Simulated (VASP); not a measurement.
# ZrC (Fm-3m) in VASP: notebook, part 2 of 2

VASP 6.6.1.

### Step 4. Electric field gradients, PBE+D3(BJ)

File INCAR:

```
SYSTEM = ZrC
  ALGO = Normal
  EDIFF = 1E-8
  ENCUT = 520
  GGA = PE
  GGA_COMPAT = .FALSE.
  ISIF = 2
  ISMEAR = -1
  IVDW = 12
  LASPH = .TRUE.
  LCHARG = .FALSE.
  LEFG = .TRUE.
  LREAL = .FALSE.
  LWAVE = .FALSE.
  NBANDS = 15
  NELM = 120
  PREC = Accurate
  SIGMA = 0.05
```

File KPOINTS:

```
k-points
0
G
  12 12 12
  0 0 0
```

File POSCAR:

```
ZrC
1.0
    0.0000000000      2.3650000000      2.3650000000
    2.3650000000      0.0000000000      2.3650000000
    2.3650000000      2.3650000000      0.0000000000
Zr C
1 1
Direct
    0.5000000000      0.5000000000      0.5000000000
    0.0000000000      0.0000000000      0.0000000000
```

Potentials or basis: VASP PAW PBE potentials, release 64 (Zr_sv, C).

Run with:

```bash
$ cat potpaw_PBE.64/Zr_sv/POTCAR potpaw_PBE.64/C/POTCAR > POTCAR
$ mpirun -np 1 vasp_std > vasp.out
```

OUTCAR:

```text
SYSTEM = ZrC
   EDIFF = 1E-8
   ENCUT = 520
   GGA = PE
   ISIF = 2
   ISMEAR = -1
   IVDW = 12
   LASPH = .TRUE.
   LREAL = .FALSE.
   NELM = 120
   PREC = Accurate
 IVDW          = 12

 ion  position               nearest neighbor table
   1  0.500  0.500  0.500-   2 2.37   2 2.37   2 2.37   2 2.37   2 2.37   2 2.37
   2  0.000  0.000  0.000-   1 2.37   1 2.37   1 2.37   1 2.37   1 2.37   1 2.37

  LATTYP: Found a face centered cubic cell.
 ALAT       =     4.7300000000

  Lattice vectors:

 A1 = (   0.0000000000,   2.3650000000,   2.3650000000)
 A2 = (   2.3650000000,   0.0000000000,   2.3650000000)
 A3 = (   2.3650000000,   2.3650000000,   0.0000000000)

Analysis of symmetry for initial positions (statically):
=====================================================================
 Subroutine PRICEL returns:
 Original cell was already a primitive cell.

 Routine SETGRP: Setting up the symmetry group for a
 face centered cubic supercell.

 Subroutine GETGRP returns: Found 48 space group operations
 (whereof 48 operations were pure point group operations)
 out of a pool of 48 trial point group operations.

The static configuration has the point symmetry O_h .

Analysis of symmetry for dynamics (positions and initial velocities):
=====================================================================
 Subroutine PRICEL returns:
 Original cell was already a primitive cell.

 Routine SETGRP: Setting up the symmetry group for a
 face centered cubic supercell.

 Subroutine GETGRP returns: Found 48 space group operations
 (whereof 48 operations were pure point group operations)
 out of a pool of 48 trial point group operations.

The dynamic configuration has the point symmetry O_h .

 Subroutine INISYM returns: Found 48 space group operations
 (whereof 48 operations are pure point group operations),
 and found     1 'primitive' translations

----------------------------------------------------------------------------------------

                                     Primitive cell

  volume of cell :      26.4560

  direct lattice vectors                    reciprocal lattice vectors
     0.000000000  2.365000000  2.365000000    -0.211416490  0.211416490  0.211416490
     2.365000000  0.000000000  2.365000000     0.211416490 -0.211416490  0.211416490
     2.365000000  2.365000000  0.000000000     0.211416490  0.211416490 -0.211416490

  length of vectors
     3.344615075  3.344615075  3.344615075     0.366184103  0.366184103  0.366184103

  position of ions in fractional coordinates (direct lattice)
     0.500000000  0.500000000  0.500000000
     0.000000000  0.000000000  0.000000000

  ion indices of the primitive-cell ions
   primitive index   ion index
                 1           1
                 2           2

----------------------------------------------------------------------------------------

 KPOINTS: k-points

Automatic generation of k-mesh.
 Grid dimensions read from file:
 generate k-points for:   12   12   12

[... 82 lines left out ...]
     AMIX     =   0.40;   BMIX     =  1.00
     AMIX_MAG =   1.60;   BMIX_MAG =  1.00
  volume/ion in A,a.u.               =      13.23        89.27
  Fermi-wavevector in a.u.,A,eV,Ry     =   1.384439  2.616209 26.077880  1.916670
  Thomas-Fermi vector in A             =   2.508943
   LORBIT       =      0    0 simple, 1 ext, 2 COOP (PROOUT), +10 PAW based schemes
   GGA     = PE    functional components
   LHFCALC =     F    Hartree Fock is set to
   AEXX    =    0.0000 exact exchange contribution
   IVDW    =    12    specifies the selected vdW correction
   LEPSILON=     F    determine dielectric tensor
   LRPA    =     F    only Hartree local field effects (RPA)
 non-spin polarized calculation
  energy-cutoff  :      520.00
  volume of cell :       26.46
 maximum number of plane-waves:       725
 NGX is ok and might be reduce to    28

 number of electron      16.0000000 magnetization

 Free energy of the ion-electron system (eV)
  ---------------------------------------------------
  ext. energy  EPLUGINS =         0.00000000
  ---------------------------------------------------
  free energy    TOTEN  =       -19.45989236 eV

  energy without entropy =      -19.45696827  energy(sigma->0) =      -19.45843032

 E-fermi :   9.4445     XC(G=0): -12.0406

 val. band max:        9.4392881748   @ k =   0.5000   0.5000   0.0000
 cond. band min:       9.4995113448   @ k =   0.4167   0.3333   0.0000
 fundamental gap:      0.0602231700
 Fermi energy:         9.4445276472

 k-point     1 :       0.0000    0.0000    0.0000
  band No.  band energies     occupation
      1     -38.7827      2.00000
      2     -16.5047      2.00000
      3     -16.5047      2.00000
      4     -16.5047      2.00000
      5      -1.8410      2.00000
      6      10.3291      0.00000
      7      10.3291      0.00000
      8      10.3291      0.00000
      9      10.4837      0.00000
     10      10.4837      0.00000
     11      10.4837      0.00000
     12      12.1544      0.00000
     13      12.1544      0.00000
     14      16.4934      0.00000
[... 401 lines left out ...]
      2     -17.2193      2.00000
      3     -16.7237      2.00000
      4     -16.6084      2.00000
      5       0.7276      2.00000
      6       4.7984      2.00000
      7       6.8115      2.00000
      8       6.8378      2.00000
      9      13.0186      0.00000
     10      13.5596      0.00000
     11      14.1353      0.00000
     12      17.2056      0.00000
     13      18.6342      0.00000
     14      18.8843      0.00000
     15      22.5890      0.00000

 [... further k-points ...]

------------------------ aborting loop because EDIFF is reached ----------------------------------------

 Edisp (eV)   -0.78386

 E8    (eV) :    -0.3624

  FORCE on cell =-STRESS in cart. coord.  units (eV):
  Direction    XX          YY          ZZ          XY          YZ          ZX
  --------------------------------------------------------------------------------------
  -------------------------------------------------------------------------------------
  Total      -1.25323    -1.25323    -1.25323    -0.00000     0.00000     0.00000
  in kB     -75.89587   -75.89587   -75.89587    -0.00000     0.00000     0.00000
  external pressure =      -75.90 kB  Pullay stress =        0.00 kB

 VOLUME and BASIS-vectors are now :
 -----------------------------------------------------------------------------
  energy-cutoff  :      520.00
  volume of cell :       26.46
      direct lattice vectors                 reciprocal lattice vectors
     0.000000000  2.365000000  2.365000000    -0.211416490  0.211416490  0.211416490
     2.365000000  0.000000000  2.365000000     0.211416490 -0.211416490  0.211416490
     2.365000000  2.365000000  0.000000000     0.211416490  0.211416490 -0.211416490

 POSITION                                       TOTAL-FORCE (eV/Angst)
 -----------------------------------------------------------------------------------
      2.36500      2.36500      2.36500         0.000000     -0.000000      0.000000
      0.00000      0.00000      0.00000        -0.000000      0.000000     -0.000000
 -----------------------------------------------------------------------------------
    total drift:                                0.000000      0.000000      0.000000

  FREE ENERGIE OF THE ION-ELECTRON SYSTEM (eV)
  ---------------------------------------------------
  free  energy   TOTEN  =       -20.2437486450 eV

  energy  without entropy=      -20.2408245624  energy(sigma->0) =      -20.24228660

 Electric field gradients (V/A^2)
---------------------------------------------------------------------
 ion       V_xx      V_yy      V_zz      V_xy      V_xz      V_yz
---------------------------------------------------------------------
   1      -0.000    -0.000     0.000    -0.000    -0.000    -0.000
   2      -0.000    -0.000     0.000    -0.000    -0.000    -0.000
---------------------------------------------------------------------

 Electric field gradients after diagonalization (V/A^2)
 (convention: |V_zz| > |V_xx| > |V_yy|)
----------------------------------------------------------------------
 ion       V_xx      V_yy      V_zz     asymmetry (V_yy - V_xx)/ V_zz
----------------------------------------------------------------------
   1       0.000     0.000    -0.000       0.000
   2       0.000     0.000    -0.000       0.000
----------------------------------------------------------------------

           NMR quadrupolar parameters

 Cq : quadrupolar parameter    Cq=e*Q*V_zz/h
 eta: asymmetry parameters     (V_yy - V_xx)/ V_zz
 Q  : nuclear electric quadrupole moment in mb (millibarn)
----------------------------------------------------------------------
 ion       Cq(MHz)       eta       Q (mb)
----------------------------------------------------------------------
   1      -0.000       0.000       1.000
   2      -0.000       0.000       1.000
----------------------------------------------------------------------
```

OSZICAR:

```text
N       E                     dE             d eps       ncg     rms          rms(c)
DAV:   1     0.100816482221E+03    0.10082E+03   -0.86578E+03  2160   0.108E+03
DAV:   2    -0.167049856041E+02   -0.11752E+03   -0.11037E+03  2755   0.287E+02
DAV:   3    -0.228301145880E+02   -0.61251E+01   -0.60884E+01  3575   0.551E+01
DAV:   4    -0.229550314923E+02   -0.12492E+00   -0.12484E+00  2583   0.547E+00
DAV:   5    -0.229559920743E+02   -0.96058E-03   -0.96056E-03  2832   0.472E-01    0.197E+01
DAV:   6    -0.195830926762E+02    0.33729E+01   -0.64547E+00  2505   0.227E+01    0.674E+00
DAV:   7    -0.194766585378E+02    0.10643E+00   -0.69510E-01  2457   0.601E+00    0.590E+00
DAV:   8    -0.195036162332E+02   -0.26958E-01   -0.37588E-01  2545   0.473E+00    0.518E+00
DAV:   9    -0.194609574149E+02    0.42659E-01   -0.74603E-02  2363   0.197E+00    0.886E-01
DAV:  10    -0.194599029201E+02    0.10545E-02   -0.66430E-03  2832   0.662E-01    0.975E-02
DAV:  11    -0.194599000272E+02    0.28930E-05   -0.18953E-04  2363   0.129E-01    0.514E-02
DAV:  12    -0.194598937362E+02    0.62909E-05   -0.43146E-06  2767   0.173E-02    0.119E-02
DAV:  13    -0.194598924532E+02    0.12831E-05   -0.16202E-06  2687   0.860E-03    0.183E-03
DAV:  14    -0.194598923648E+02    0.88333E-07   -0.65393E-08  2560   0.188E-03    0.519E-04
DAV:  15    -0.194598923573E+02    0.75020E-08   -0.44958E-09  1864   0.586E-04
   1 F= -.20243749E+02 E0= -.20242287E+02  d E =-.292408E-02
```

stdout:

```text
POSCAR found type information on POSCAR ZrC
 POSCAR found :  2 types and       2 ions
 scaLAPACK will be used
 LDA part: xc-table for (Slater+PW92), standard interpolation
 POSCAR, INCAR and KPOINTS ok, starting setup
 FFT: planning ... GRIDC
 FFT: planning ... GRID_SOFT
 FFT: planning ... GRID
 WAVECAR not read
 entering main loop
ion   1

ion   2
```

Run time: 44 s. Hardware: 1 thread of Intel Xeon 8259CL, shared host; peak memory 0.19 GiB.

What came out:

```yaml
Free_energy: -20.2437 eV
Pressure: -7.6 GPa
Band_gap_on_the_k_mesh: zero (bands 8 and 9 overlap by 1.30 eV)
Largest_electric_field_gradient_by_atom: under 0.05 V/Å² on every atom
Dispersion_energy_per_atom: -0.392 eV
```

Levels at points of the mesh, in eV from the Fermi level:
```csv
k point,band 5,band 6,band 7,band 8,band 9,band 10,band 11,band 12
"(0.00, 0.00, 0.00)",-11.29,0.88,0.88,0.88,1.04,1.04,1.04,2.71
"(0.50, 0.00, 0.00)",-8.30,-5.27,-2.92,-2.92,4.35,4.35,5.17,6.40
"(0.50, 0.50, 0.00)",-10.11,-2.13,-1.75,-0.01,-0.01,4.30,5.48,5.48
```

Caveat: the cell stands under tension.

### Step 5. Electric field gradients, r2SCAN

POSCAR is that of step 4.

File INCAR.step1:

```
SYSTEM = ZrC
PREC = Accurate
ENCUT = 580
ISMEAR = -1
SIGMA = 0.05
LREAL = .False.
LASPH = .True.
NELM = 120
NBANDS = 15
GGA = PE
ALGO = Normal
EDIFF = 1E-5
LWAVE = .True.
LCHARG = .False.
GGA_COMPAT = .False.
```

File INCAR.step2:

```
SYSTEM = ZrC
PREC = Accurate
ENCUT = 580
EDIFF = 1E-8
ISMEAR = -1
SIGMA = 0.05
LREAL = .False.
LASPH = .True.
NELM = 120
ALGO = Normal
ISIF = 2
LWAVE = .False.
LCHARG = .False.
METAGGA = R2SCAN
LMIXTAU = .True.
LEFG = .True.
NBANDS = 15
ISTART = 1
GGA_COMPAT = .False.
```

File KPOINTS:

```
regular mesh
0
Gamma
  12 12 12
  0 0 0
```

Potentials or basis: VASP PAW PBE potentials, release 64 (Zr_sv, C).

Run with:

```bash
$ cat potpaw_PBE.64/Zr_sv/POTCAR potpaw_PBE.64/C/POTCAR > POTCAR
$ cp INCAR.step1 INCAR
$ mpirun -np 1 vasp_std > vasp.out
$ cp INCAR.step2 INCAR
$ mpirun -np 1 vasp_std > vasp.out
```

OUTCAR:

```text
SYSTEM = ZrC
   PREC = Accurate
   ENCUT = 580
   EDIFF = 1E-8
   ISMEAR = -1
   LREAL = .False.
   LASPH = .True.
   NELM = 120
   ISIF = 2
   METAGGA = R2SCAN
   ISTART = 1

 ion  position               nearest neighbor table
   1  0.500  0.500  0.500-   2 2.37   2 2.37   2 2.37   2 2.37   2 2.37   2 2.37
   2  0.000  0.000  0.000-   1 2.37   1 2.37   1 2.37   1 2.37   1 2.37   1 2.37

  LATTYP: Found a face centered cubic cell.
 ALAT       =     4.7300000000

  Lattice vectors:

 A1 = (   0.0000000000,   2.3650000000,   2.3650000000)
 A2 = (   2.3650000000,   0.0000000000,   2.3650000000)
 A3 = (   2.3650000000,   2.3650000000,   0.0000000000)

Analysis of symmetry for initial positions (statically):
=====================================================================
 Subroutine PRICEL returns:
 Original cell was already a primitive cell.

 Routine SETGRP: Setting up the symmetry group for a
 face centered cubic supercell.

[... 621 lines left out ...]
      direct lattice vectors                 reciprocal lattice vectors
     0.000000000  2.365000000  2.365000000    -0.211416490  0.211416490  0.211416490
     2.365000000  0.000000000  2.365000000     0.211416490 -0.211416490  0.211416490
     2.365000000  2.365000000  0.000000000     0.211416490  0.211416490 -0.211416490

 POSITION                                       TOTAL-FORCE (eV/Angst)
 -----------------------------------------------------------------------------------
      2.36500      2.36500      2.36500        -0.000000     -0.000000     -0.000000
      0.00000      0.00000      0.00000         0.000000      0.000000      0.000000
 -----------------------------------------------------------------------------------
    total drift:                                0.000000      0.000000      0.000000

  FREE ENERGIE OF THE ION-ELECTRON SYSTEM (eV)
  ---------------------------------------------------
  free  energy   TOTEN  =       -34.7226422341 eV

  energy  without entropy=      -34.7203410204  energy(sigma->0) =      -34.72149163

 Electric field gradients (V/A^2)
---------------------------------------------------------------------
 ion       V_xx      V_yy      V_zz      V_xy      V_xz      V_yz
---------------------------------------------------------------------
   1       0.000     0.000    -0.000    -0.000    -0.000    -0.000
   2      -0.000     0.000     0.000    -0.000    -0.000    -0.000
---------------------------------------------------------------------

 Electric field gradients after diagonalization (V/A^2)
 (convention: |V_zz| > |V_xx| > |V_yy|)
----------------------------------------------------------------------
 ion       V_xx      V_yy      V_zz     asymmetry (V_yy - V_xx)/ V_zz
----------------------------------------------------------------------
   1       0.000     0.000    -0.000       0.000
   2       0.000     0.000    -0.000       0.000
----------------------------------------------------------------------

           NMR quadrupolar parameters

 Cq : quadrupolar parameter    Cq=e*Q*V_zz/h
 eta: asymmetry parameters     (V_yy - V_xx)/ V_zz
 Q  : nuclear electric quadrupole moment in mb (millibarn)
----------------------------------------------------------------------
 ion       Cq(MHz)       eta       Q (mb)
----------------------------------------------------------------------
   1      -0.000       0.000       1.000
   2      -0.000       0.000       1.000
----------------------------------------------------------------------
```

OSZICAR.step1:

```text
N       E                     dE             d eps       ncg     rms          rms(c)
DAV:   1     0.107799905320E+03    0.10780E+03   -0.92081E+03  2160   0.117E+03
DAV:   2    -0.163701234143E+02   -0.12417E+03   -0.11657E+03  2769   0.299E+02
DAV:   3    -0.228017889171E+02   -0.64317E+01   -0.63911E+01  3544   0.581E+01
DAV:   4    -0.229540754644E+02   -0.15229E+00   -0.15216E+00  2655   0.620E+00
DAV:   5    -0.229560631770E+02   -0.19877E-02   -0.19877E-02  2813   0.605E-01    0.197E+01
DAV:   6    -0.195884523848E+02    0.33676E+01   -0.64784E+00  2535   0.227E+01    0.675E+00
DAV:   7    -0.194774965064E+02    0.11096E+00   -0.66242E-01  2450   0.600E+00    0.590E+00
DAV:   8    -0.195030556210E+02   -0.25559E-01   -0.36867E-01  2594   0.473E+00    0.514E+00
DAV:   9    -0.194615184161E+02    0.41537E-01   -0.71936E-02  2377   0.196E+00    0.891E-01
DAV:  10    -0.194604395170E+02    0.10789E-02   -0.63470E-03  2811   0.650E-01    0.788E-02
DAV:  11    -0.194604389984E+02    0.51858E-06   -0.17069E-04  2392   0.122E-01    0.523E-02
DAV:  12    -0.194604325142E+02    0.64843E-05   -0.38390E-06  1689   0.174E-02
   1 F= -.19460433E+02 E0= -.19458971E+02  d E =-.292228E-02
```

It took 3.4 min on 1 thread of Intel Xeon 8259CL, shared host; peak memory 0.19 GiB.

Results:

- Free energy: -34.7226 eV
- Pressure: -2.5 GPa
- Band gap on the k mesh: zero (bands 8 and 9 overlap by 1.32 eV)
- Largest electric field gradient by atom: under 0.05 V/Å² on every atom

Levels at points of the mesh, in eV from the Fermi level:
```
           k point  band 4  band 5  band 6  band 7  band 8  band 9  band 10  band 11  band 12  band 13
(0.00, 0.00, 0.00)  -26.98  -12.03    0.86    0.86    0.86    1.24     1.24     1.24     2.84     2.84
(0.50, 0.00, 0.00)  -27.05   -9.02   -5.46   -3.11   -3.11    4.64     4.64     5.53     6.83    10.37
(0.50, 0.50, 0.00)  -27.25  -10.89   -2.30   -1.64   -0.08   -0.08     4.46     5.78     5.78     8.02
```

Caveat: the PAW data sets were made with another functional, which shifts forces and pressure a little.

### Step 6. The runs side by side

```csv
level,k mesh,cutoff (eV),smearing,gap on the mesh (eV),pressure (GPa)
PBE,10 × 10 × 10,520,fermi-dirac 0.02 eV,none,-2.7
PBE,12 × 12 × 12,520,fermi-dirac 0.05 eV,none,-2.6
PBE+D3(BJ),12 × 12 × 12,520,fermi-dirac 0.05 eV,none,-7.6
r2SCAN,12 × 12 × 12,580,fermi-dirac 0.05 eV,none,-2.5
```

Alike in all rows: task electric field gradients; potentials or basis VASP PAW PBE potentials, release 64 (Zr_sv, C); no spin polarisation; cell as given.

The pressure there spans -7.6 GPa (PBE+D3(BJ)) to -2.5 GPa (r2SCAN); a positive pressure means that this level wants a larger cell, a negative one a smaller.

Caveats: the cell stands under tension (at least some runs); the PAW data sets were made with another functional, which shifts forces and pressure a little (at least some runs).

Absolute energies hang on the potentials; compare differences alone.

The gap in the log of VASP goes by the Fermi energy; the results here count the filled bands.